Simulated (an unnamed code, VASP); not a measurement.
## Cs: VASP beside the unnamed code

The input INCAR:

```
  ALGO = Normal
  EDIFF = 1E-6
  ENCUT = 520
  ISIF = 2
  ISMEAR = -1
  LASPH = T
  LCHARG = T
  LELF = T
  LREAL = F
  LVHAR = T
  LWAVE = F
  NBANDS = 10
  NELM = 80
  PREC = Accurate
  SIGMA = 0.01
```

Contents of KPOINTS:

```
k-points
0
Gamma
  8 8 8
```

POSCAR

```
Cs
1.0
   -2.8840810378      2.8840810378      2.8840810378
    2.8840810378     -2.8840810378      2.8840810378
    2.8840810378      2.8840810378     -2.8840810378
Cs
1
Direct
    0.0000000000      0.0000000000      0.0000000000
```

Input for the unnamed code:

```yaml
crystal:
  lattice:
    - [-2.8840810378, 2.8840810378, 2.8840810378]
    - [2.8840810378, -2.8840810378, 2.8840810378]
    - [2.8840810378, 2.8840810378, -2.8840810378]
  atoms:
    - { symbol: Cs, position: [0.0, 0.0, 0.0] }
hamiltonian:
  xc: lda
  pseudopotentials:
    kind: paw
    paw:
      Cs: "pseudopotentials/Cs.paw"
basis:
  ecutwfc: 420
  fft_grid_basis: typed
kpoints:
  mp_grid: { grid: [8, 8, 8], shift: [0, 0, 0] }
magnetization:
  spin_polarized: false
scf:
  occupations: { method: fermi_dirac, width: 0.01 }
  lower_state_search: "off"
output:
  stress: true
```

Alike in both runs: task single point; functional LDA; k mesh 8 × 8 × 8; occupations fermi-dirac, width 0.01 eV; no spin polarisation.

```csv
,VASP,unnamed code
version,VASP 6.6.1,unnamed code
potentials or method,"VASP PAW LDA potentials, release 64 (Cs_sv), cutoff 520 eV","plane waves (420 eV) with PAW, scalar-relativistic"
valence electrons in the cell,9,9
```

|  | VASP | unnamed code | unnamed code less VASP |
| --- | --- | --- | --- |
| pressure (GPa) | 0.0 | 0.0 | +0.01 |

LDA's correlation is that of Perdew and Zunger in VASP and of Perdew and Wang (1992) in the unnamed code.

Neither program's run includes spin-orbit coupling.

Run times:

|  | VASP | unnamed code |
| --- | --- | --- |
| wall time | not given | 0.76 s |
| run on | 1 core | 2 threads |
| processor | Intel Xeon 6975P-C | Arm Neoverse V2 |
| launch command | `mpirun -np 1 vasp_std > vasp.out` | `dft run input.yaml --threads 2 --pin off --max-ram 5120MiB --backend cpu --events-out ev --progress --plain --runs-dir out` |

Each time is that of a single run on a shared host, so it is rough. A time includes anything else that the run computed. The unnamed code was a development build. These times show the scale of the cost.
